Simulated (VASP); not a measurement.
# HfC (P6_3/mmc) in VASP: a series of runs

HfC is run at these levels: PBE; tasks: single point.

All numbers are computed with VASP 6.6.1; they aren't measurements. Logs are shortened: lines on timing, memory, paths and dates and some standing lists are left out, and cuts for length are marked.

**1. The cell of the first run**

Symmetry: P6_3/mmc, No. 194, hexagonal system. The conventional cell has a = 3.276 Å, b = 3.276 Å, c = 4.095 Å, α = 90.00°, β = 90.00°, γ = 120.00°. Hf (site symmetry -6m2) has 5 C at 1.89 to 2.05 Å within 2.5 Å. Within 2.5 Å of C (site symmetry -6m2) lie 5 Hf at 1.89 to 2.05 Å.

**2. Single point, PBE**

The input, INCAR:

```
SYSTEM = HfC
  PREC = Accurate
  ENCUT = 600
  EDIFF = 1E-6
  ISMEAR = -1
  SIGMA = 0.08
  LREAL = .FALSE.
  LASPH = .TRUE.
  NELM = 120
  ALGO = Normal
  ISIF = 2
  LWAVE = .FALSE.
  LCHARG = .FALSE.
  GGA = PE
  NBANDS = 22
  GGA_COMPAT = .FALSE.
```

The input, KPOINTS:

```
Automatic mesh
0
G
  12 12 6
  0 0 0
```

The input, POSCAR:

```
HfC
1.0
    3.2759257391      0.0000000000      0.0000000000
   -1.6379628695      2.8370349109      0.0000000000
    0.0000000000      0.0000000000      4.0951957164
Hf C
2 2
Direct
    0.3333333333      0.6666666667     -0.0619890488
    0.6666666667      0.3333333333      0.4380109512
    0.3333333333      0.6666666667      0.4379890488
    0.6666666667      0.3333333333      0.9379890488
```

Potentials or basis: VASP PAW PBE potentials, release 64 (Hf_pv, C).

Launch:

```sh
> cat potpaw_PBE.64/Hf_pv/POTCAR potpaw_PBE.64/C/POTCAR > POTCAR
> mpirun -np 1 vasp_std > vasp.out
```

OUTCAR:

```text
SYSTEM = HfC
   PREC = Accurate
   ENCUT = 600
   EDIFF = 1E-6
   ISMEAR = -1
   LREAL = .FALSE.
   LASPH = .TRUE.
   NELM = 120
   ISIF = 2
   GGA = PE

 ion  position               nearest neighbor table
   1  0.333  0.667  0.938-   4 1.89   4 1.89   4 1.89   3 2.05   3 2.05   2 2.79   2 2.79   2 2.79
                             2 2.79   2 2.79   2 2.79
   2  0.667  0.333  0.438-   3 1.89   3 1.89   3 1.89   4 2.05   4 2.05   1 2.79   1 2.79   1 2.79
                             1 2.79   1 2.79   1 2.79
   3  0.333  0.667  0.438-   2 1.89   2 1.89   2 1.89   1 2.05   1 2.05
   4  0.667  0.333  0.938-   1 1.89   1 1.89   1 1.89   2 2.05   2 2.05

  LATTYP: Found a hexagonal cell.
 ALAT       =     3.2759257391
 C/A-ratio  =     1.2500880797

  Lattice vectors:

 A1 = (   3.2759257391,   0.0000000000,   0.0000000000)
 A2 = (  -1.6379628695,   2.8370349109,   0.0000000000)
 A3 = (   0.0000000000,   0.0000000000,   4.0951957164)

Analysis of symmetry for initial positions (statically):
=====================================================================
 Subroutine PRICEL returns:
 Original cell was already a primitive cell.

 Routine SETGRP: Setting up the symmetry group for a
 hexagonal supercell.

 Subroutine GETGRP returns: Found 12 space group operations
 (whereof  6 operations were pure point group operations)
 out of a pool of 24 trial point group operations.

The static configuration has the point symmetry C_3v.
 The point group associated with its full space group is C_6v.

Analysis of symmetry for dynamics (positions and initial velocities):
=====================================================================
 Subroutine PRICEL returns:
 Original cell was already a primitive cell.

 Routine SETGRP: Setting up the symmetry group for a
 hexagonal supercell.

 Subroutine GETGRP returns: Found 12 space group operations
 (whereof  6 operations were pure point group operations)
 out of a pool of 24 trial point group operations.

The dynamic configuration has the point symmetry C_3v.
 The point group associated with its full space group is C_6v.

 Subroutine INISYM returns: Found 12 space group operations
 (whereof  6 operations are pure point group operations),
 and found     1 'primitive' translations

----------------------------------------------------------------------------------------

                                     Primitive cell

  volume of cell :      38.0604

  direct lattice vectors                    reciprocal lattice vectors
     3.275925739  0.000000000  0.000000000     0.305257225  0.176240341  0.000000000
    -1.637962869  2.837034911  0.000000000     0.000000000  0.352480682  0.000000000
     0.000000000  0.000000000  4.095195716     0.000000000  0.000000000  0.244188573

  length of vectors
     3.275925739  3.275925739  4.095195716     0.352480682  0.352480682  0.244188573

  position of ions in fractional coordinates (direct lattice)
     0.333333333  0.666666667  0.938010951
     0.666666667  0.333333333  0.438010951
     0.333333333  0.666666667  0.437989049
     0.666666667  0.333333333  0.937989049

  ion indices of the primitive-cell ions
   primitive index   ion index
                 1           1
                 2           2
                 3           3
                 4           4

----------------------------------------------------------------------------------------

 KPOINTS: Automatic mesh

Automatic generation of k-mesh.
 Grid dimensions read from file:
 generate k-points for:   12   12    6

 Generating k-lattice:

  Cartesian coordinates                     Fractional coordinates (reciprocal lattice)
     0.025438102  0.014686695  0.000000000     0.083333333  0.000000000  0.000000000
     0.000000000  0.029373390  0.000000000     0.000000000  0.083333333  0.000000000
     0.000000000  0.000000000  0.040698096     0.000000000  0.000000000  0.166666667

  Length of vectors
     0.029373390  0.029373390  0.040698096

  Shift w.r.t. Gamma in fractional coordinates (k-lattice)
     0.000000000  0.000000000  0.000000000

 Subroutine IBZKPT returns following result:
 ===========================================

 Found     76 irreducible k-points:

 Following reciprocal coordinates:
            Coordinates               Weight
  0.000000  0.000000  0.000000      1.000000
  0.083333 -0.000000  0.000000      6.000000
  0.166667  0.000000  0.000000      6.000000
  0.250000  0.000000  0.000000      6.000000
  0.333333  0.000000  0.000000      6.000000
  0.416667 -0.000000  0.000000      6.000000
[... 16 lines left out ...]
  0.250000  0.000000  0.166667     12.000000
  0.333333  0.000000  0.166667     12.000000
 [... further k-points ...]
   k-points           NKPTS =     76   k-points in BZ     NKDIM =     76   number of bands    NBANDS=     22
   number of dos      NEDOS =    301   number of ions     NIONS =      4
   total plane-waves  NPLWV =  28224
   dimension x,y,z NGX =    28 NGY =   28 NGZ =   36
   dimension x,y,z NGXF=    56 NGYF=   56 NGZF=   72
   ions per type =               2   2
   NGX,Y,Z   is equivalent  to a cutoff of  14.21, 14.21, 14.61 a.u.
   NGXF,Y,Z  is equivalent  to a cutoff of  28.42, 28.42, 29.23 a.u.
 SYSTEM =  HfC
   PREC   = accura    normal or accurate (medium, high low for compatibility)
   ISTART =      0    job   : 0-new  1-cont  2-samecut
   ICHARG =      2    charge: 1-file 2-atom 10-const
   ISPIN  =      1    spin polarized calculation?
   LNONCOLLINEAR =      F non collinear calculations
   LSORBIT =      F    spin-orbit coupling
   LASPH  =      T    aspherical Exc in radial PAW
   ENCUT  =  600.0 eV  44.10 Ry    6.64 a.u.   6.54  6.54  8.18*2*pi/ulx,y,z
   NELM   =    120;   NELMIN=  2; NELMDL= -5     # of ELM steps
   EDIFF  = 0.1E-05   stopping-criterion for ELM
   LREAL  =      F    real-space projection
   EDIFFG = 0.1E-04   stopping-criterion for IOM
   NSW    =      0    number of steps for IOM
   IBRION =     -1    ionic relax: 0-MD 1-quasi-New 2-CG
   NFREE  =      0    steps in history (QN), initial steepest desc. (CG)
   ISIF   =      2    stress and relaxation
   ISYM   =      2    0-nonsym 1-usesym 2-fastsym
   POTIM  = 0.5000    time-step for ionic-motion
   TEBEG  =    0.0;   TEEND  =   0.0 temperature during run
   PSTRESS=    0.0 pullay stress
   NELECT =      28.0000    total number of electrons
   NUPDOWN=      -1.0000    fix difference up-down
   EMIN   =  10.00;   EMAX   =-10.00  energy-range for DOS
   EFERMI =   0.00;   METHOD = LEGACY
   ISMEAR =    -1;   SIGMA  =   0.08  broadening in eV -4-tet -1-fermi 0-gaus
   EFERMI_NEDOS =   21; number of points for ismear=-14 and -15
   IALGO  =     38    algorithm
   IMIX   =      4    mixing-type and parameters
     AMIX     =   0.40;   BMIX     =  1.00
     AMIX_MAG =   1.60;   BMIX_MAG =  1.00
  volume/ion in A,a.u.               =       9.52        64.21
  Fermi-wavevector in a.u.,A,eV,Ry     =   1.477870  2.792770 29.716501  2.184101
  Thomas-Fermi vector in A             =   2.592221
   LORBIT       =      0    0 simple, 1 ext, 2 COOP (PROOUT), +10 PAW based schemes
   GGA     = PE    functional components
   LHFCALC =     F    Hartree Fock is set to
   AEXX    =    0.0000 exact exchange contribution
   IVDW    =     0    specifies the selected vdW correction
   LEPSILON=     F    determine dielectric tensor
   LRPA    =     F    only Hartree local field effects (RPA)
 non-spin polarized calculation
  energy-cutoff  :      600.00
  volume of cell :       38.06
 maximum number of plane-waves:      1295
 NGX is ok and might be reduce to    28

 number of electron      28.0000000 magnetization

 Free energy of the ion-electron system (eV)
  ---------------------------------------------------
  ext. energy  EPLUGINS =         0.00000000
  ---------------------------------------------------
  free energy    TOTEN  =       -31.89554381 eV

  energy without entropy =      -31.88515385  energy(sigma->0) =      -31.89034883

 E-fermi :   7.5487     XC(G=0): -13.4517

 val. band max:        7.5481545474   @ k =   0.4167  -0.0000   0.0000
 cond. band min:       7.5842280256   @ k =   0.0833   0.0833   0.0000
 fundamental gap:      0.0360734781
 Fermi energy:         7.5486926913

 k-point     1 :       0.0000    0.0000    0.0000
  band No.  band energies     occupation
      1     -21.9321      2.00000
      2     -20.8944      2.00000
      3     -20.8944      2.00000
      4     -20.1353      2.00000
      5     -20.1353      2.00000
      6     -19.4821      2.00000
[... 14 lines left out ...]
     21      18.4050      0.00000
     22      20.0610      0.00000

 k-point     2 :       0.0833   -0.0000    0.0000
  band No.  band energies     occupation
      1     -21.8944      2.00000
      2     -20.9470      2.00000
      3     -20.9228      2.00000
      4     -20.2076      2.00000
      5     -20.1353      2.00000
      6     -19.5181      2.00000
[... 14 lines left out ...]
     21      18.7128      0.00000
     22      20.4191      0.00000

 k-point     3 :       0.1667    0.0000    0.0000
  band No.  band energies     occupation
      1     -21.7849      2.00000
      2     -21.0897      2.00000
      3     -20.9971      2.00000
      4     -20.3966      2.00000
      5     -20.1379      2.00000
      6     -19.6231      2.00000
[... 14 lines left out ...]
     21      19.4169      0.00000
     22      20.0779      0.00000
[... 476 lines left out ...]
 k-point    23 :       0.2500    0.0000    0.1667
  band No.  band energies     occupation
      1     -21.7551      2.00000
      2     -21.0322      2.00000
      3     -21.0176      2.00000
      4     -20.8202      2.00000
      5     -20.2133      2.00000
      6     -19.7385      2.00000
[... 14 lines left out ...]
     21      17.8329      0.00000
     22      18.6444      0.00000

 k-point    24 :       0.3333    0.0000    0.1667
  band No.  band energies     occupation
      1     -21.8064      2.00000
      2     -21.1665      2.00000
      3     -21.1175      2.00000
      4     -20.8800      2.00000
      5     -20.2326      2.00000
      6     -19.8530      2.00000
[... 14 lines left out ...]
     21      17.4779      0.00000
     22      17.7547      0.00000

 [... further k-points ...]

------------------------ aborting loop because EDIFF is reached ----------------------------------------

  FORCE on cell =-STRESS in cart. coord.  units (eV):
  Direction    XX          YY          ZZ          XY          YZ          ZX
  --------------------------------------------------------------------------------------
  -------------------------------------------------------------------------------------
  Total       46.1513632     46.1513632     46.4813139      0.0000000      0.0000000      0.0000000
  in kB     1942.7715054   1942.7715053   1956.6609956      0.0000000      0.0000000      0.0000000
  external PRESSURE =    1947.4013354 kB  Pullay stress =       0.0000000 kB

 VOLUME and BASIS-vectors are now :
 -----------------------------------------------------------------------------
  energy-cutoff  :      600.00
  volume of cell :       38.06
      direct lattice vectors                 reciprocal lattice vectors
     3.275925739  0.000000000  0.000000000     0.305257225  0.176240341  0.000000000
    -1.637962869  2.837034911  0.000000000     0.000000000  0.352480682  0.000000000
     0.000000000  0.000000000  4.095195716     0.000000000  0.000000000  0.244188573

 POSITION                                       TOTAL-FORCE (eV/Angst)
 -----------------------------------------------------------------------------------
     -0.00000      1.89136      3.84134         0.000000      0.000000     -0.000841
      1.63796      0.94568      1.79374        -0.000000      0.000000     -0.000841
     -0.00000      1.89136      1.79365         0.000000     -0.000000      0.000841
      1.63796      0.94568      3.84125        -0.000000      0.000000      0.000841
 -----------------------------------------------------------------------------------
    total drift:                               -0.000000      0.000000      0.000003

  FREE ENERGIE OF THE ION-ELECTRON SYSTEM (eV)
  ---------------------------------------------------
  free  energy   TOTEN  =       -31.8955438084 eV

  energy  without entropy=      -31.8851538538  energy(sigma->0) =      -31.89034883
```

Run time: 85 s. Hardware: 1 thread of Intel Xeon (Emerald Rapids), shared host; peak memory 0.22 GiB.

Results:

* Free energy: -31.8955 eV
* Pressure: 194.7 GPa
* Band gap on the k mesh: zero (bands 14 and 15 overlap by 1.96 eV)

Stress tensor (GPa, compression positive):
```
194.28   0.00   0.00
  0.00 194.28   0.00
  0.00   0.00 195.67
```

Levels at points of the mesh, in eV from the Fermi level:
```
           k point  band 11  band 12  band 13  band 14  band 15  band 16  band 17  band 18
(0.00, 0.00, 0.00)    -3.24    -3.24    -0.23     1.75     1.76     1.76     3.47     7.27
(0.50, 0.00, 0.00)    -1.92    -0.99    -0.09     0.05     0.22     3.00     4.16     6.24
(0.00, 0.00, 0.50)    -4.46    -4.46    -3.99    -3.99     6.47     6.47     6.68     6.68
(0.50, 0.00, 0.50)    -2.72    -2.72    -1.03    -1.03     3.84     3.84     5.42     5.42
```

Caveat: the cell stands under pressure; spin-orbit coupling is left out, which moves the levels of the heavy elements.

**3. Single point, PBE**

This run uses another cell than the first one, of 8.55 Å³/atom.

The input, INCAR:

```
  PREC = Accurate
  ENCUT = 600
  EDIFF = 1E-6
  ISMEAR = -1
  SIGMA = 0.08
  LREAL = False
  LASPH = True
  NELM = 120
  ALGO = Normal
  ISIF = 2
  LWAVE = False
  LCHARG = False
  GGA = PE
  NBANDS = 22
  GGA_COMPAT = False
```

The input, KPOINTS:

```
Automatic mesh
0
Gamma
  13 13 8
```

The input, POSCAR:

```
HfC
1.0
    2.9491432849      0.0000000000      0.0000000000
   -1.4745716425      2.5540330041      0.0000000000
    0.0000000000      0.0000000000      4.5416836178
C Hf
2 2
Direct
    0.0000000000      0.0000000000      0.0000000000
    0.0000000000      0.0000000000      0.5000000000
    0.3333333333      0.6666666667      0.2500000000
    0.6666666667      0.3333333333      0.7500000000
```

Potentials or basis: VASP PAW PBE potentials, release 64 (C, Hf_pv).

Launch:

```sh
> cat potpaw_PBE.64/C/POTCAR potpaw_PBE.64/Hf_pv/POTCAR > POTCAR
> mpirun -np 1 vasp_std > vasp.out
```

Run time: 52 s. Hardware: 1 thread of Intel Xeon (Emerald Rapids), shared host; peak memory 0.22 GiB.

Results (log left out):

| Item | Value |
| --- | --- |
| Free energy | -34.3423 eV |
| Pressure | 194.1 GPa |
| Band gap on the k mesh | zero (bands 14 and 15 overlap by 1.88 eV) |

Stress tensor (GPa, compression positive):
```
194.12   0.00   0.00
  0.00 194.12   0.00
  0.00   0.00 193.94
```

Levels at points of the mesh, in eV from the Fermi level:
```tsv
k point	band 11	band 12	band 13	band 14	band 15	band 16	band 17	band 18
(0.00, 0.00, 0.00)	-4.38	-1.79	-1.79	1.18	1.68	1.68	2.43	2.43
(0.00, 0.00, 0.50)	-3.94	-3.94	-3.43	-3.43	5.97	5.97	5.97	5.97
```

Caveat: the cell stands under pressure; spin-orbit coupling is left out, which moves the levels of the heavy elements.

The gap in the log of VASP goes by the Fermi energy; the results here count the filled bands.